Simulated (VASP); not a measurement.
Input of a VASP 6.6.1 run:

INCAR

```
ALGO = Normal ; DIPOL = 0.5 0.5 0.500
EDIFF = 1E-6 ; ENCUT = 520
GGA = PE ; GGA_COMPAT = False
IDIPOL = 3 ; ISIF = 2
ISMEAR = 0 ; IVDW = 12
LASPH = True ; LCHARG = True
LDIPOL = True ; LELF = True
LREAL = False ; LVACPOTAV = True
LVHAR = True ; LWAVE = False
NBANDS = 11 ; NELM = 120
NELMDL = -8 ; PREC = Accurate
SIGMA = 0.02
```

KPOINTS

```
k-points
0
Gamma
  12 12 1
```

Contents of POSCAR:

```
MgO
1.0
    3.2942177803      0.0000000000      0.0000000000
   -1.6471088902      2.8528762833      0.0000000000
    0.0000000000      0.0000000000     28.0000000000
Mg O
1 1
Direct
    0.3333333333      0.6666666667      0.4999997234
    0.6666666667      0.3333333333      0.5000002766
```

Potentials or basis: VASP PAW PBE potentials, release 64 (Mg, O).

Command:

```bash
$ cat potpaw_PBE.64/Mg/POTCAR potpaw_PBE.64/O/POTCAR > POTCAR
$ mpirun -np 1 vasp_std > vasp.out
```

(1) Predict the dispersion energy per atom.

(2) Predict the band gap on the k mesh.

Results:

(1) -0.080 eV.

(2) 3.39 eV (least direct gap 3.71 eV).

The PBE+D3(BJ) single point behind this (2 atoms in its input) took 1.7 min on one MPI rank of Intel Xeon 8481C. The host was shared with other jobs.
